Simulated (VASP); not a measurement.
## ZrNb2N3: single point with PBE

The system is ZrNb2N3.

```
Zr Nb N
1.0
     3.45808    0.00000    0.00000
    -1.72904    2.99479    0.00000
     0.00000    0.00000    8.16560
Zr Nb N
1 2 3
Cartesian
  0.0000 1.9965 5.4236
  0.0000 0.0000 8.2046
  1.7290 0.9983 2.6007
  0.0000 0.0000 2.1380
  1.7290 0.9983 4.6821
  0.0000 1.9965 7.5721
```

The cell was built from a structure type or drawn by symmetry, and may not be a known phase.

```
Program             : VASP 6.6.1
Task                : single point
Functional          : PBE
Potentials or basis : VASP PAW PBE potentials, release 64 (Zr_sv, Nb_sv, N)
Cutoff              : 600 eV
k mesh              : 4 × 4 × 2
Occupations         : gaussian, width 0.15 eV
Spin                : no spin polarisation
```

```json
{
  "Pressure": "0.0 GPa",
  "Largest force": "0.050 eV/Å",
  "Band gap on the k mesh": "zero (an odd number of electrons rules out a gap without spin polarisation)"
}
```

Forces in eV/Å, atoms in the order of the input:
```
Zr   0.000  0.000  0.012
Nb   0.000  0.000  0.004
Nb   0.000  0.000 -0.022
N    0.000  0.000  0.050
N    0.000  0.000 -0.045
N    0.000  0.000  0.001
```

Stress tensor (GPa, compression positive):
```
 0.07  0.00  0.00
 0.00  0.07  0.00
 0.00  0.00 -0.28
```

Levels at points of the mesh, in eV from the Fermi level:
| k point | band 22 | band 23 | band 24 | band 25 | band 26 | band 27 | band 28 | band 29 | band 30 | band 31 |
| --- | --- | --- | --- | --- | --- | --- | --- | --- | --- | --- |
| (0.00, 0.00, 0.00) | -5.55 | -5.00 | -5.00 | -0.11 | 0.44 | 0.44 | 0.51 | 0.51 | 1.67 | 1.67 |
| (0.50, 0.00, 0.00) | -4.67 | -3.78 | -3.72 | -1.51 | -0.25 | -0.08 | 0.59 | 1.00 | 1.14 | 1.33 |
| (0.00, 0.00, 0.50) | -5.26 | -5.03 | -5.03 | 0.24 | 0.24 | 0.67 | 0.67 | 0.89 | 0.99 | 1.53 |
| (0.50, 0.00, 0.50) | -4.07 | -3.99 | -3.94 | -1.74 | -1.19 | 0.57 | 0.61 | 0.98 | 1.30 | 1.66 |

Run time: 35 s on 1 thread of AMD EPYC 7R13 Processor (Zen 3), with other jobs on the host, peak memory 0.19 GiB.

Caveat: the k points lie up to 0.52 Å⁻¹ apart, too coarse for converged energies and pressures of a metal.
